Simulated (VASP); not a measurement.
# WC: single point with PBEsol

WC:

```
W C
1.0
     2.90050    0.00000    0.00000
    -1.45025    2.51191    0.00000
     0.00000    0.00000    2.82900
W C
1 1
Direct
  0.95095 0.03981 0.00000
  0.66667 0.33333 0.50000
```

This cell differs from its parent crystal: atom 1 (W) moved by (-0.200, +0.100) A along x and y.

```json
{
 "Program": "VASP 6.6.1",
 "Task": "single point",
 "Functional": "PBEsol",
 "Potentials or basis": "VASP PAW PBE potentials, release 64 (W_sv, C)",
 "Cutoff": "520 eV",
 "k mesh": "18 × 18 × 16",
 "Occupations": "gaussian, width 0.15 eV",
 "Spin": "no spin polarisation",
 "Dipole correction": "no",
 "Further INCAR settings": "ALGO = Normal; EDIFF = 1e-07; NBANDS = 16"
}
```

```
Pressure               : 9.4 GPa
Largest force          : 3.984 eV/Å
Band gap on the k mesh : zero (bands 9 and 10 overlap by 1.35 eV)
```

Forces in eV/Å, atoms in the order of the input:
```
W    3.517 -1.873  0.000
C   -3.517  1.873  0.000
```

Stress tensor (GPa, compression positive):
```
10.77 -8.71  0.00
-8.71  2.01  0.00
 0.00  0.00 15.36
```

Levels at points of the mesh, in eV from the Fermi level:
```tsv
k point	band 6	band 7	band 8	band 9	band 10	band 11	band 12	band 13
(0.00, 0.00, 0.00)	-4.88	-3.74	-2.83	-0.48	3.28	3.33	3.62	6.54
(0.50, 0.00, 0.00)	-6.90	-4.41	-3.60	0.04	1.92	4.54	5.14	6.34
(0.00, 0.50, 0.00)	-6.97	-4.46	-3.71	0.14	1.94	4.50	5.13	6.58
(0.50, 0.50, 0.00)	-8.03	-4.57	-3.83	-0.38	2.34	4.12	4.73	8.74
(0.00, 0.00, 0.50)	-8.83	-3.36	-0.86	-0.80	-0.67	2.28	3.64	6.39
(0.50, 0.00, 0.50)	-6.85	-5.09	-4.29	0.51	4.31	5.16	5.61	9.41
(0.00, 0.50, 0.50)	-6.77	-5.02	-4.18	0.39	4.31	5.17	5.46	9.42
(0.50, 0.50, 0.50)	-6.08	-4.12	-3.78	-0.52	4.39	5.23	6.81	8.43
```

It took 2.2 min on 1 thread of Intel(R) Xeon(R) 6975P-C (Granite Rapids), with other jobs on the host, peak memory 0.55 GiB.

Caveat: the cell differs from its parent crystal (atom 1 (W) moved by (-0.200, +0.100) A along x and y); the stress differs along the axes, from 2 to 15 GPa; the PAW data sets were made with another functional, which shifts forces and pressure a little; spin-orbit coupling is left out, which moves the levels of the heavy elements.
